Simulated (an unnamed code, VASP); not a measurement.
# One calculation of NaYZnS3O12, two programs

Contents of INCAR:

```
SYSTEM = NaYZnS3O12
PREC = Accurate
ENCUT = 520
EDIFF = 1E-8
ISMEAR = -1
SIGMA = 0.02
LREAL = Auto
LASPH = .True.
NELM = 100
ALGO = Normal
ISIF = 2
LWAVE = .False.
LCHARG = .False.
GGA = PE
LEFG = .True.
NBANDS = 144
```

File KPOINTS:

```
regular mesh
0
Gamma
  3 3 3
  0 0 0
```

File POSCAR:

```
NaYZnS3O12
1.0
    4.4770865476      2.5848471234      7.8820777367
   -4.4770865476      2.5848471234      7.8820777367
    0.0000000000     -5.1696942469      7.8820777367
Na Y Zn S O
2 2 2 6 24
Direct
    0.5056194800      0.5056194800      0.5056194800
    0.0056194800      0.0056194800      0.0056194800
    0.3520857000      0.3520857000      0.3520857000
    0.8520857000      0.8520857000      0.8520857000
    0.6513435800      0.6513435800      0.6513435800
    0.1513435800      0.1513435800      0.1513435800
    0.0387019900      0.4487119500      0.7594378900
    0.7594378900      0.0387019900      0.4487119500
    0.4487119500      0.7594378900      0.0387019900
    0.2594378900      0.9487119500      0.5387019900
    0.5387019900      0.2594378900      0.9487119500
    0.9487119500      0.5387019900      0.2594378900
    0.8843998800      0.4820240000      0.7268557600
    0.7268557600      0.8843998800      0.4820240000
    0.4820240000      0.7268557600      0.8843998800
    0.2268557600      0.9820240000      0.3843998800
    0.3843998800      0.2268557600      0.9820240000
    0.9820240000      0.3843998800      0.2268557600
    0.1052564300      0.5120551900      0.2838690000
    0.2838690000      0.1052564300      0.5120551900
    0.5120551900      0.2838690000      0.1052564300
    0.7838690000      0.0120551900      0.6052564300
    0.6052564300      0.7838690000      0.0120551900
    0.0120551900      0.6052564300      0.7838690000
    0.7813199100      0.5628460700      0.4209374500
    0.4209374500      0.7813199100      0.5628460700
    0.5628460700      0.4209374500      0.7813199100
    0.9209374500      0.0628460700      0.2813199100
    0.2813199100      0.9209374500      0.0628460700
    0.0628460700      0.2813199100      0.9209374500
    0.2099852100      0.4263305600      0.5982199300
    0.5982199300      0.2099852100      0.4263305600
    0.4263305600      0.5982199300      0.2099852100
    0.0982199300      0.9263305600      0.7099852100
    0.7099852100      0.0982199300      0.9263305600
    0.9263305600      0.7099852100      0.0982199300
```

Input for the unnamed code:

```yaml
crystal:
  lattice:
    - [4.4770865476, 2.5848471234, 7.8820777367]
    - [-4.4770865476, 2.5848471234, 7.8820777367]
    - [0.0, -5.1696942469, 7.8820777367]
  atoms:
    - { symbol: Na, position: [0.50561948, 0.50561948, 0.50561948] }
    - { symbol: Na, position: [0.00561948, 0.00561948, 0.00561948] }
    - { symbol: "Y", position: [0.3520857, 0.3520857, 0.3520857] }
    - { symbol: "Y", position: [0.8520857, 0.8520857, 0.8520857] }
    - { symbol: Zn, position: [0.65134358, 0.65134358, 0.65134358] }
    - { symbol: Zn, position: [0.15134358, 0.15134358, 0.15134358] }
    - { symbol: S, position: [0.03870199, 0.44871195, 0.75943789] }
    - { symbol: S, position: [0.75943789, 0.03870199, 0.44871195] }
    - { symbol: S, position: [0.44871195, 0.75943789, 0.03870199] }
    - { symbol: S, position: [0.25943789, 0.94871195, 0.53870199] }
    - { symbol: S, position: [0.53870199, 0.25943789, 0.94871195] }
    - { symbol: S, position: [0.94871195, 0.53870199, 0.25943789] }
    - { symbol: O, position: [0.88439988, 0.482024, 0.72685576] }
    - { symbol: O, position: [0.72685576, 0.88439988, 0.482024] }
    - { symbol: O, position: [0.482024, 0.72685576, 0.88439988] }
    - { symbol: O, position: [0.22685576, 0.982024, 0.38439988] }
    - { symbol: O, position: [0.38439988, 0.22685576, 0.982024] }
    - { symbol: O, position: [0.982024, 0.38439988, 0.22685576] }
    - { symbol: O, position: [0.10525643, 0.51205519, 0.283869] }
    - { symbol: O, position: [0.283869, 0.10525643, 0.51205519] }
    - { symbol: O, position: [0.51205519, 0.283869, 0.10525643] }
    - { symbol: O, position: [0.783869, 0.01205519, 0.60525643] }
    - { symbol: O, position: [0.60525643, 0.783869, 0.01205519] }
    - { symbol: O, position: [0.01205519, 0.60525643, 0.783869] }
    - { symbol: O, position: [0.78131991, 0.56284607, 0.42093745] }
    - { symbol: O, position: [0.42093745, 0.78131991, 0.56284607] }
    - { symbol: O, position: [0.56284607, 0.42093745, 0.78131991] }
    - { symbol: O, position: [0.92093745, 0.06284607, 0.28131991] }
    - { symbol: O, position: [0.28131991, 0.92093745, 0.06284607] }
    - { symbol: O, position: [0.06284607, 0.28131991, 0.92093745] }
    - { symbol: O, position: [0.20998521, 0.42633056, 0.59821993] }
    - { symbol: O, position: [0.59821993, 0.20998521, 0.42633056] }
    - { symbol: O, position: [0.42633056, 0.59821993, 0.20998521] }
    - { symbol: O, position: [0.09821993, 0.92633056, 0.70998521] }
    - { symbol: O, position: [0.70998521, 0.09821993, 0.92633056] }
    - { symbol: O, position: [0.92633056, 0.70998521, 0.09821993] }
kpoints:
  mp_grid: { grid: [3, 3, 3] }
scf:
  occupations: { method: fermi_dirac, width: 0.02 }
hamiltonian:
  xc: pbe
  pseudopotentials: { kind: paw }
output:
  forces: true
  stress: true
  populations: true
  efg:
    quadrupole_moments_barn: { Na: 0.104, Zn: 0.122, S: -0.0694, O: -0.02558 }
    contact_densities: true
  write_density: true
  write_potential: true
  elf: true
  volumetric_format: npy
```

Alike in both runs: task electric field gradients; functional PBE; k mesh 3 × 3 × 3; occupations fermi-dirac, width 0.02 eV; no spin polarisation.

|  | VASP | unnamed code |
| --- | --- | --- |
| version | VASP 6.6.1 | unnamed code |
| potentials or method | VASP PAW PBE potentials, release 64 (Na_pv, Y_sv, Zn, S, O) | plane-wave PAW, scalar-relativistic |
| plane-wave cutoff (eV) | 520 | 420 |
| valence electrons in the cell | 240 | 244 |

The unnamed code gave:

```
gap on the k mesh at the Fermi level (eV)                     : 4.15
pressure (GPa)                                                : 0.2
traceless stress, the component that is largest in VASP (GPa) : 0.02
rms of the force components (eV/Å)                            : 0.168
size of Vzz on the site where it differs most (V/Å²)          : 135.7
```

Estimate VASP's values.

gap on the k mesh at the Fermi level (eV): 4.13; pressure (GPa): -0.7; traceless stress, the component that is largest in VASP (GPa): -0.05; rms of the force components (eV/Å): 0.120; size of Vzz on the site where it differs most (V/Å²): 134.5.

Atom by atom the forces differ by 0.104 eV/Å (rms over components). The functional is the same, so the differences come from potentials, cutoffs and numerics. VASP's potentials hold 240 valence electrons a cell and the unnamed code's 244, so a difference there can come from the potentials and not from the codes.

How long it took:

|  | unnamed code | VASP |
| --- | --- | --- |
| wall time | 52 s | not given |
| run on | 1 thread | 1 core |
| processor | Intel Xeon Platinum 8488C (Sapphire Rapids) | Intel Xeon Platinum 8259CL (Skylake/Cascade Lake) |
| launch command | `dft run input.yaml --threads 1 --pin off --max-ram 2560MiB --backend cpu --events-out ev --progress --plain --runs-dir out` | `mpirun -np 1 vasp_std > vasp.out` |

Each run was timed once on a shared host, so it is rough. A run may also have computed things that aren't shown. The unnamed code was a development build. These times show the scale of the cost.
